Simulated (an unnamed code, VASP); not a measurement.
**LuPdO2: VASP beside the unnamed code**

```
Lu Pd O
1.0
     2.38599    1.37755    3.53504
    -2.38599    1.37755    3.53504
     0.00000   -2.75511    3.53504
Lu Pd O
1 1 2
Direct
  0.50000 0.50000 0.50000
  0.00000 0.00000 0.00000
  0.34188 0.34188 0.34188
  0.65812 0.65812 0.65812
```

Alike in both runs: task single point; functional PBE; k mesh 6 × 6 × 6; occupations gaussian, width 0.1 eV; no spin polarisation.

|  | VASP | unnamed code |
| --- | --- | --- |
| version | VASP 6.6.1 | unnamed code |
| potentials or method | VASP PAW PBE potentials, release 64 (Lu, Pd_sv_GW, O) | scalar-relativistic, plane waves, PAW |
| plane-wave cutoff (eV) | 700 | 420 |
| valence electrons in the cell | 55 | 55 |

|  | VASP | unnamed code | unnamed code less VASP |
| --- | --- | --- | --- |
| gap on the k mesh at the Fermi level (eV) | none | none | - |
| pressure (GPa) | 25.7 | 22.0 | -3.67 |
| traceless stress, the component that is largest in VASP (GPa) | 58.40 | 50.37 | -8.030 |
| rms of the force components (eV/Å) | 4.872 | 4.235 | -0.6375 |

Atom by atom the forces differ by 0.638 eV/Å (rms over components). A gap of «none» marks a metal or a gap that the smearing closes. With one functional, cell and mesh, what is left measures potentials, basis and numerics.

Neither program's run includes spin-orbit coupling.

Cost of the runs:

|  | VASP | unnamed code |
| --- | --- | --- |
| wall time | not given | 4 s |
| run on | 1 core | 1 thread |
| processor | Intel Xeon Platinum 8375C (Ice Lake) | Intel Xeon 6975P-C (Granite Rapids) |
| launch command | `mpirun -np 1 vasp_std > vasp.out` | `dft run input.yaml --threads 1 --pin off --max-ram 2560MiB --backend cpu --events-out ev --progress --plain --runs-dir out` |

Each time is that of a single run on a shared host, so it is rough. A time includes anything else that the run computed. The unnamed code was a development build.
